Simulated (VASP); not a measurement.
The system is MgS.

```
CELL_PARAMETERS angstrom
0.00000 2.83312 2.83312
2.83312 0.00000 2.83312
2.83312 2.83312 0.00000
ATOMIC_POSITIONS crystal
Mg 0.00000 0.00000 0.00000
S 0.25000 0.25000 0.25000
```

* Program: VASP 6.6.1
* Task: relaxation of cell and atoms
* Functional: LDA
* Potentials or basis: VASP PAW LDA potentials, release 64 (Mg, S)
* Cutoff: 600 eV
* k mesh: 8 × 8 × 8
* Occupations: gaussian, width 0.02 eV
* Spin: no spin polarisation

At the start: pressure -2.5 GPa; volume 22.74 Å³/atom.

**Question.** How do energy, volume and symmetry change on relaxing?

**Answer.** Over 3 steps the energy falls by 7.9 meV/atom and the volume is 21.77 Å³/atom (-4.3 %); space group F-43m (No. 216, to 0.1 Å) before and after.

The path:
| step | energy change (eV) | largest force (eV/Å) | pressure (GPa) | volume (Å³) |
| --- | --- | --- | --- | --- |
| 1 | 0.0000 | 0.0000 | -2.50 | 45.48 |
| 2 | -0.0151 | 0.0000 | 0.53 | 43.18 |
| 3 | -0.0157 | 0.0000 | 0.00 | 43.54 |

Final structure:
```
Mg S
1.0
     0.00000    2.79220    2.79220
     2.79220    0.00000    2.79220
     2.79220    2.79220    0.00000
Mg S
1 1
Direct
  0.00000 0.00000 0.00000
  0.25000 0.25000 0.25000
```

Time and hardware: the LDA cell relaxation behind this (2 atoms in its input) took 20 s of wall time on one MPI rank of Intel Xeon 8481C. Launch command: `mpirun -np 1 vasp_std > vasp.out`. The host was shared with other jobs.
